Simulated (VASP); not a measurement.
Here is a VASP 6.6.1 calculation.

Contents of INCAR:

```
SYSTEM = Sn3Se
  PREC = Accurate
  ENCUT = 500
  EDIFF = 1E-6
  ISMEAR = 0
  SIGMA = 0.1
  LREAL = .False.
  LASPH = .True.
  NELM = 120
  ALGO = Normal
  ISIF = 2
  LWAVE = .False.
  LCHARG = .False.
  GGA = PE
  NBANDS = 32
  GGA_COMPAT = .False.
```

File KPOINTS:

```
Automatic mesh
0
Gamma
  5 5 5
  0 0 0
```

Contents of POSCAR:

```
Sn3Se
1.0
    4.7418800000      0.0000000000      0.0000000000
    0.0000000000      4.7418800000      0.0000000000
    0.0000000000      0.0000000000      4.7418800000
Sn Se
3 1
Direct
    0.0000000000      0.5000000000      0.5000000000
    0.5000000000      0.0000000000      0.5000000000
    0.5000000000      0.5000000000      0.0000000000
    0.0000000000      0.0000000000      0.0000000000
```

Potentials or basis: VASP PAW PBE potentials, release 64 (Sn_d, Se).

The run is started by

```bash
$ cat potpaw_PBE.64/Sn_d/POTCAR potpaw_PBE.64/Se/POTCAR > POTCAR
$ mpirun -np 1 vasp_std > vasp.out
```

**Question.** Predict the pressure.

**Answer.** 0.7 GPa.

**Question.** Estimate the band gap on the k mesh.

**Answer.** Zero (bands 24 and 25 overlap by 1.50 eV).

Caveat: spin-orbit coupling is left out, which moves the levels of the heavy elements.

Time and hardware: the PBE single point behind this (4 atoms in its input) took 38 s of wall time on one MPI rank of Intel Xeon (Emerald Rapids). The host was shared, so the time is rough.
